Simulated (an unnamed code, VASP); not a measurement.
**One calculation of MoS2, two programs**

```
CELL_PARAMETERS angstrom
3.18507 0.00000 0.00000
-1.59253 2.75835 0.00000
0.00000 0.00000 40.33706
ATOMIC_POSITIONS crystal
S 0.66667 0.33333 0.18593
S 0.66667 0.33333 0.26341
S 0.33333 0.66667 0.36949
S 0.33333 0.66667 0.44696
S 0.66667 0.33333 0.55304
S 0.66667 0.33333 0.63051
S 0.33333 0.66667 0.73659
S 0.33333 0.66667 0.81407
Mo 0.33333 0.66667 0.22467
Mo 0.66667 0.33333 0.40822
Mo 0.33333 0.66667 0.59178
Mo 0.66667 0.33333 0.77533
```

Alike in both runs: task relaxation of the atoms; functional PBE; k mesh 9 × 9 × 1; occupations gaussian, width 0.05 eV; no spin polarisation.

|  | VASP | unnamed code |
| --- | --- | --- |
| version | VASP 6.6.1 | unnamed code |
| potentials or method | VASP PAW PBE potentials, release 64 (S, Mo_sv) | scalar-relativistic, plane waves, PAW |
| plane-wave cutoff (eV) | 520 | 420 |
| valence electrons in the cell | 104 | 104 |

|  | VASP | unnamed code | unnamed code less VASP |
| --- | --- | --- | --- |
| gap on the k mesh at the Fermi level, each at its own relaxed structure (eV) | 1.49 | 1.48 | -0.013 |

Noted on VASP's run: the relaxation stopped at its first step, so nothing moved.

Cost of the runs:

- unnamed code: 19 s of wall time on 4 threads of an Arm Neoverse V2, started by `dft run input.yaml --threads 4 --pin off --max-ram 8192MiB --backend cpu --events-out ev --progress --plain --runs-dir out`.

Each time is that of a single run on a shared host, so it is rough. The unnamed code's time covers its whole relaxation, of 2 steps. The unnamed code was a development build. These times show the scale of the cost.
